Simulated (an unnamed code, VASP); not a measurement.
# One calculation of RePd2, two programs

The input INCAR:

```
SYSTEM = RePd2
ALGO     = Normal         ! electronic algorithm
EDIFF    = 1E-7           ! SCF threshold, eV
EDIFFG   = -0.04          ! ionic threshold
ENCUT    = 600            ! plane-wave cutoff, eV
GGA      = PE             ! functional
IBRION   = 2              ! ionic algorithm
ISIF     = 3              ! what is computed and relaxed
ISMEAR   = 0              ! smearing method
LASPH    = .True.         ! aspherical terms in the spheres
LCHARG   = .False.        ! write CHGCAR
LREAL    = .False.        ! projectors in reciprocal space
LWAVE    = .False.        ! write WAVECAR
NELM     = 100            ! most SCF steps
NSW      = 90             ! ionic steps
PREC     = Accurate       ! precision mode
SIGMA    = 0.1            ! smearing width, eV
```

Contents of KPOINTS:

```
k-points
0
Gamma
  4 4 6
  0 0 0
```

File POSCAR:

```
RePd2
1.0
    5.2103878358      0.0000000000      0.0000000000
    0.0000000000      5.2103878358      0.0000000000
    0.0000000000      0.0000000000      3.3560160222
Re Pd
2 4
Direct
    0.0000000000      0.0000000000      0.0000000000
    0.5000000000      0.5000000000      0.5000000000
    0.3060000000      0.3060000000      0.0000000000
    0.1940000000      0.8060000000      0.5000000000
    0.6940000000      0.6940000000      0.0000000000
    0.8060000000      0.1940000000      0.5000000000
```

Input for the unnamed code:

```yaml
crystal:
  lattice:
    - [5.2103878358, 0.0, 0.0]
    - [0.0, 5.2103878358, 0.0]
    - [0.0, 0.0, 3.3560160222]
  atoms:
    - { symbol: Re, position: [0.0, 0.0, 0.0] }
    - { symbol: Re, position: [0.5, 0.5, 0.5] }
    - { symbol: Pd, position: [0.306, 0.306, 0.0] }
    - { symbol: Pd, position: [0.194, 0.806, 0.5] }
    - { symbol: Pd, position: [0.694, 0.694, 0.0] }
    - { symbol: Pd, position: [0.806, 0.194, 0.5] }
basis:
  ecutwfc: 420
kpoints:
  mp_grid: { grid: [4, 4, 6] }
hamiltonian:
  xc: pbe
scf:
  occupations: { method: gaussian, width: 0.1 }
  lower_state_search: "off"
output:
  forces: true
  stress: true
  eigenvalues: true
relax:
  adjacent_minimum: "off"
  f_tol: 0.04
  max_steps: 70
  cell: { stress_tol: 0.4 }
```

Alike in both runs: task relaxation of cell and atoms; functional PBE; k mesh 4 × 4 × 6; occupations gaussian, width 0.1 eV; no spin polarisation.

|  | VASP | unnamed code |
| --- | --- | --- |
| version | VASP 6.6.1 | unnamed code |
| potentials or method | VASP PAW PBE potentials, release 64 (Re, Pd) | scalar-relativistic, plane waves, PAW |
| plane-wave cutoff (eV) | 600 | 420 |
| valence electrons in the cell | 54 | 102 |

```tsv
	VASP	unnamed code	unnamed code less VASP
gap on the k mesh at the Fermi level, each at its own relaxed structure (eV)	none	none	-
relaxed volume (Å³/atom)	20.80	20.68	-0.124
relaxed length of the cell vector where the two differ most in proportion (Å)	3.782	4.087	+0.3051
```

A gap of «none» marks a metal or a gap that the smearing closes. One of these differences is far larger than is usual between the two programs; its cause wasn't traced. VASP's potentials hold 54 valence electrons a cell and the unnamed code's 102, so a difference there can come from the potentials and not from the codes.

Spin-orbit coupling is off throughout. Noted on VASP's run: the volume moved by over 15 %.

How long it took:

|  | unnamed code | VASP |
| --- | --- | --- |
| wall time | 120 s | not given |
| run on | 1 thread | 1 core |
| processor | Intel Xeon Platinum 8259CL (Skylake/Cascade Lake) | Intel Xeon Platinum 8259CL (Skylake/Cascade Lake) |
| launch command | `dft run input.yaml --threads 1 --pin off --max-ram 2560MiB --backend cpu --events-out ev --progress --plain --runs-dir out` | `mpirun -np 1 vasp_std > vasp.out` |

Each run was timed once on a host shared with other jobs, which can slow it. The unnamed code's time covers its whole relaxation, of 11 steps. The unnamed code was a development build.
